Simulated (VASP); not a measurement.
# SiC (P6_3mc) in VASP: single point with PBE

Aim: the single point of SiC with PBE.

Everything below comes from runs of VASP 6.6.1. Logs are shortened: lines on timing, memory, paths and dates and some standing lists are left out, and cuts for length are marked.

## 1. The cell of the first run

It takes space group P6_3mc (No. 186, hexagonal). The conventional cell has a = 3.094 Å, b = 3.094 Å, c = 10.129 Å, α = 90.00°, β = 90.00°, γ = 120.00°. Si (site symmetry 3m) has 4 C at 1.90 Å within 2.5 Å. Si (site symmetry 3m) has 4 C at 1.89 to 1.90 Å within 2.5 Å. Within 2.5 Å of C (site symmetry 3m) lie 4 Si at 1.89 to 1.90 Å. C (site symmetry 3m) has 4 Si at 1.90 Å within 2.5 Å.

## 2. Single point, PBE

Contents of INCAR:

```
SYSTEM = SiC
ALGO = Normal ; EDIFF = 1E-6
ENCUT = 600 ; GGA = PE
GGA_COMPAT = .False. ; ISIF = 2
ISMEAR = 0 ; LASPH = .True.
LCHARG = .False. ; LREAL = .False.
LWAVE = .False. ; NBANDS = 26
NELM = 120 ; PREC = Accurate
SIGMA = 0.01
```

Contents of KPOINTS:

```
k-points
0
Gamma
  12 12 4
  0 0 0
```

Contents of POSCAR:

```
SiC
1.0
    3.0941201809     -0.0000000029      0.0000000000
   -1.5470600879      2.6795866805      0.0000000000
    0.0000000000      0.0000000000     10.1293391983
Si C
4 4
Direct
    0.6666666667      0.3333333333      0.9378441878
    0.3333333333      0.6666666667      0.4378441878
    0.0000000000      0.0000000000      0.6878995565
    0.0000000000      0.0000000000      0.1878995565
    0.6666666667      0.3333333333      0.7498074459
    0.3333333333      0.6666666667      0.2498074459
    0.0000000000      0.0000000000      0.5004478098
    0.0000000000      0.0000000000      0.0004478098
```

Potentials or basis: VASP PAW PBE potentials, release 64 (Si, C).

Started as:

```console
> cat potpaw_PBE.64/Si/POTCAR potpaw_PBE.64/C/POTCAR > POTCAR
> mpirun -np 1 vasp_std > vasp.out
```

OUTCAR:

```text
SYSTEM = SiC
   EDIFF = 1E-6
   ENCUT = 600
   GGA = PE
   ISIF = 2
   ISMEAR = 0
   LASPH = .True.
   LREAL = .False.
   NELM = 120
   PREC = Accurate

 ion  position               nearest neighbor table
   1  0.667  0.333  0.938-   8 1.90   8 1.90   8 1.90   5 1.90   3 3.10   3 3.10   3 3.10   4 3.10
                             4 3.10   4 3.10
   2  0.333  0.667  0.438-   7 1.90   7 1.90   7 1.90   6 1.90   4 3.10   4 3.10   4 3.10   3 3.10
                             3 3.10   3 3.10
   3  0.000  0.000  0.688-   5 1.89   5 1.89   5 1.89   7 1.90   1 3.10   1 3.10   1 3.10   2 3.10
                             2 3.10   2 3.10
   4  0.000  0.000  0.188-   6 1.89   6 1.89   6 1.89   8 1.90   2 3.10   2 3.10   2 3.10   1 3.10
                             1 3.10   1 3.10
   5  0.667  0.333  0.750-   3 1.89   3 1.89   3 1.89   1 1.90
   6  0.333  0.667  0.250-   4 1.89   4 1.89   4 1.89   2 1.90
   7  0.000  0.000  0.500-   2 1.90   2 1.90   2 1.90   3 1.90
   8  0.000  0.000  0.000-   1 1.90   1 1.90   1 1.90   4 1.90

  LATTYP: Found a hexagonal cell.
 ALAT       =     3.0941201809
 C/A-ratio  =     3.2737381246

  Lattice vectors:

 A1 = (   3.0941201809,  -0.0000000029,   0.0000000000)
 A2 = (  -1.5470600879,   2.6795866805,   0.0000000000)
 A3 = (   0.0000000000,   0.0000000000,  10.1293391983)

Analysis of symmetry for initial positions (statically):
=====================================================================
 Subroutine PRICEL returns:
 Original cell was already a primitive cell.

 Routine SETGRP: Setting up the symmetry group for a
 hexagonal supercell.

 Subroutine GETGRP returns: Found 12 space group operations
 (whereof  6 operations were pure point group operations)
 out of a pool of 24 trial point group operations.

The static configuration has the point symmetry C_3v.
 The point group associated with its full space group is C_6v.

Analysis of symmetry for dynamics (positions and initial velocities):
=====================================================================
 Subroutine PRICEL returns:
 Original cell was already a primitive cell.

 Routine SETGRP: Setting up the symmetry group for a
 hexagonal supercell.

 Subroutine GETGRP returns: Found 12 space group operations
 (whereof  6 operations were pure point group operations)
 out of a pool of 24 trial point group operations.

The dynamic configuration has the point symmetry C_3v.
 The point group associated with its full space group is C_6v.

 Subroutine INISYM returns: Found 12 space group operations
 (whereof  6 operations are pure point group operations),
 and found     1 'primitive' translations

----------------------------------------------------------------------------------------

                                     Primitive cell

  volume of cell :      83.9820

  direct lattice vectors                    reciprocal lattice vectors
     3.094120181 -0.000000003  0.000000000     0.323193652  0.186595941  0.000000000
    -1.547060088  2.679586680  0.000000000     0.000000000  0.373191884  0.000000000
     0.000000000  0.000000000 10.129339198     0.000000000  0.000000000  0.098723123

  length of vectors
     3.094120181  3.094120181 10.129339198     0.373191884  0.373191884  0.098723123

  position of ions in fractional coordinates (direct lattice)
     0.666666667  0.333333333  0.937844188
     0.333333333  0.666666667  0.437844188
     0.000000000  0.000000000  0.687899556
     0.000000000  0.000000000  0.187899556
     0.666666667  0.333333333  0.749807446
     0.333333333  0.666666667  0.249807446
     0.000000000  0.000000000  0.500447810
     0.000000000  0.000000000  0.000447810

  ion indices of the primitive-cell ions
   primitive index   ion index
                 1           1
                 2           2
                 3           3
                 4           4
                 5           5
                 6           6
                 7           7
                 8           8

----------------------------------------------------------------------------------------

 KPOINTS: k-points

Automatic generation of k-mesh.
 Grid dimensions read from file:
 generate k-points for:   12   12    4

 Generating k-lattice:

  Cartesian coordinates                     Fractional coordinates (reciprocal lattice)
     0.026932804  0.015549662  0.000000000     0.083333333 -0.000000000  0.000000000
     0.000000000  0.031099324  0.000000000     0.000000000  0.083333333  0.000000000
     0.000000000  0.000000000  0.024680781     0.000000000  0.000000000  0.250000000

  Length of vectors
     0.031099324  0.031099324  0.024680781

  Shift w.r.t. Gamma in fractional coordinates (k-lattice)
     0.000000000  0.000000000  0.000000000

 Subroutine IBZKPT returns following result:
 ===========================================

 Found     57 irreducible k-points:

 Following reciprocal coordinates:
            Coordinates               Weight
  0.000000  0.000000  0.000000      1.000000
  0.083333  0.000000  0.000000      6.000000
  0.166667  0.000000  0.000000      6.000000
  0.250000  0.000000  0.000000      6.000000
  0.333333  0.000000  0.000000      6.000000
  0.416667  0.000000  0.000000      6.000000
[... 16 lines left out ...]
  0.250000  0.000000  0.250000     12.000000
  0.333333  0.000000  0.250000     12.000000
 [... further k-points ...]
   k-points           NKPTS =     57   k-points in BZ     NKDIM =     57   number of bands    NBANDS=     26
   number of dos      NEDOS =    301   number of ions     NIONS =      8
   total plane-waves  NPLWV =  65856
   dimension x,y,z NGX =    28 NGY =   28 NGZ =   84
   dimension x,y,z NGXF=    56 NGYF=   56 NGZF=  168
   ions per type =               4   4
   NGX,Y,Z   is equivalent  to a cutoff of  15.04, 15.04, 13.79 a.u.
   NGXF,Y,Z  is equivalent  to a cutoff of  30.09, 30.09, 27.57 a.u.
 SYSTEM =  SiC
   PREC   = accura    normal or accurate (medium, high low for compatibility)
   ISTART =      0    job   : 0-new  1-cont  2-samecut
   ICHARG =      2    charge: 1-file 2-atom 10-const
   ISPIN  =      1    spin polarized calculation?
   LNONCOLLINEAR =      F non collinear calculations
   LSORBIT =      F    spin-orbit coupling
   LASPH  =      T    aspherical Exc in radial PAW
   ENCUT  =  600.0 eV  44.10 Ry    6.64 a.u.   6.18  6.18 20.23*2*pi/ulx,y,z
   NELM   =    120;   NELMIN=  2; NELMDL= -5     # of ELM steps
   EDIFF  = 0.1E-05   stopping-criterion for ELM
   LREAL  =      F    real-space projection
   EDIFFG = 0.1E-04   stopping-criterion for IOM
   NSW    =      0    number of steps for IOM
   IBRION =     -1    ionic relax: 0-MD 1-quasi-New 2-CG
   NFREE  =      0    steps in history (QN), initial steepest desc. (CG)
   ISIF   =      2    stress and relaxation
   ISYM   =      2    0-nonsym 1-usesym 2-fastsym
   POTIM  = 0.5000    time-step for ionic-motion
   TEBEG  =    0.0;   TEEND  =   0.0 temperature during run
   PSTRESS=    0.0 pullay stress
   NELECT =      32.0000    total number of electrons
   NUPDOWN=      -1.0000    fix difference up-down
   EMIN   =  10.00;   EMAX   =-10.00  energy-range for DOS
   EFERMI =   0.00;   METHOD = LEGACY
   ISMEAR =     0;   SIGMA  =   0.01  broadening in eV -4-tet -1-fermi 0-gaus
   EFERMI_NEDOS =   21; number of points for ismear=-14 and -15
   IALGO  =     38    algorithm
   IMIX   =      4    mixing-type and parameters
     AMIX     =   0.40;   BMIX     =  1.00
     AMIX_MAG =   1.60;   BMIX_MAG =  1.00
  volume/ion in A,a.u.               =      10.50        70.84
  Fermi-wavevector in a.u.,A,eV,Ry     =   1.186851  2.242823 19.165368  1.408615
  Thomas-Fermi vector in A             =   2.323015
   LORBIT       =      0    0 simple, 1 ext, 2 COOP (PROOUT), +10 PAW based schemes
   GGA     = PE    functional components
   LHFCALC =     F    Hartree Fock is set to
   AEXX    =    0.0000 exact exchange contribution
   IVDW    =     0    specifies the selected vdW correction
   LEPSILON=     F    determine dielectric tensor
   LRPA    =     F    only Hartree local field effects (RPA)
 non-spin polarized calculation
 Gauss-broadening in eV      SIGMA  =   0.01
  energy-cutoff  :      600.00
  volume of cell :       83.98
 maximum number of plane-waves:      2820
 NGX is ok and might be reduce to    28

 number of electron      32.0000000 magnetization

 Free energy of the ion-electron system (eV)
  ---------------------------------------------------
  ext. energy  EPLUGINS =         0.00000000
  ---------------------------------------------------
  free energy    TOTEN  =       -60.25450850 eV

  energy without entropy =      -60.25450850  energy(sigma->0) =      -60.25450850

 E-fermi :   8.1047     XC(G=0): -11.2898

 val. band max:        8.0100679513   @ k =   0.0000   0.0000   0.0000
 cond. band min:      10.2334328653   @ k =   0.5000   0.0000   0.0000
 fundamental gap:      2.2233649140
 Fermi energy:         8.1047094146

 k-point     1 :       0.0000    0.0000    0.0000
  band No.  band energies     occupation
      1      -7.3552      2.00000
      2      -6.1921      2.00000
      3      -6.1563      2.00000
      4      -3.8434      2.00000
      5      -0.5172      2.00000
      6       3.6577      2.00000
[... 18 lines left out ...]
     25      15.2994      0.00000
     26      15.9847      0.00000

 k-point     2 :       0.0833    0.0000    0.0000
  band No.  band energies     occupation
      1      -7.2360      2.00000
      2      -6.0769      2.00000
      3      -6.0406      2.00000
      4      -3.7427      2.00000
      5      -0.4085      2.00000
      6       3.6934      2.00000
[... 18 lines left out ...]
     25      15.3645      0.00000
[... 608 lines left out ...]
     25      16.6637      0.00000
     26      16.8904      0.00000

 k-point    24 :       0.3333    0.0000    0.2500
  band No.  band energies     occupation
      1      -5.4536      2.00000
      2      -4.9013      2.00000
      3      -3.8778      2.00000
      4      -2.7498      2.00000
      5       0.7798      2.00000
      6       1.3086      2.00000
[... 18 lines left out ...]
     25      16.5306      0.00000
     26      17.1548      0.00000

 [... further k-points ...]

------------------------ aborting loop because EDIFF is reached ----------------------------------------

  FORCE on cell =-STRESS in cart. coord.  units (eV):
  Direction    XX          YY          ZZ          XY          YZ          ZX
  --------------------------------------------------------------------------------------
  -------------------------------------------------------------------------------------
  Total       -0.0982185     -0.0982185     -0.0947029     -0.0000000     -0.0000000      0.0000000
  in kB       -1.8737760     -1.8737760     -1.8067068     -0.0000000     -0.0000000      0.0000000
  external PRESSURE =      -1.8514196 kB  Pullay stress =       0.0000000 kB

 VOLUME and BASIS-vectors are now :
 -----------------------------------------------------------------------------
  energy-cutoff  :      600.00
  volume of cell :       83.98
      direct lattice vectors                 reciprocal lattice vectors
     3.094120181 -0.000000003  0.000000000     0.323193652  0.186595941  0.000000000
    -1.547060088  2.679586680  0.000000000     0.000000000  0.373191884  0.000000000
     0.000000000  0.000000000 10.129339198     0.000000000  0.000000000  0.098723123

 POSITION                                       TOTAL-FORCE (eV/Angst)
 -----------------------------------------------------------------------------------
      1.54706      0.89320      9.49974         0.000000     -0.000000      0.001186
      0.00000      1.78639      4.43507        -0.000000     -0.000000      0.001186
      0.00000      0.00000      6.96797        -0.000000      0.000000     -0.001129
      0.00000      0.00000      1.90330         0.000000     -0.000000     -0.001129
      1.54706      0.89320      7.59505         0.000000     -0.000000     -0.000125
      0.00000      1.78639      2.53038        -0.000000      0.000000     -0.000125
      0.00000      0.00000      5.06921         0.000000      0.000000      0.000068
      0.00000      0.00000      0.00454        -0.000000     -0.000000      0.000068
 -----------------------------------------------------------------------------------
    total drift:                                0.000000      0.000000     -0.000903

  FREE ENERGIE OF THE ION-ELECTRON SYSTEM (eV)
  ---------------------------------------------------
  free  energy   TOTEN  =       -60.2545085021 eV

  energy  without entropy=      -60.2545085021  energy(sigma->0) =      -60.25450850
```

Wall time 2.9 min (1 thread of Intel Xeon (Emerald Rapids), shared host); peak memory 0.3 GiB.

Results:

- Free energy: -60.2545 eV
- Pressure: -0.2 GPa
- Band gap on the k mesh: 2.22 eV (least direct gap 3.34 eV)

A k mesh can miss the band edges.
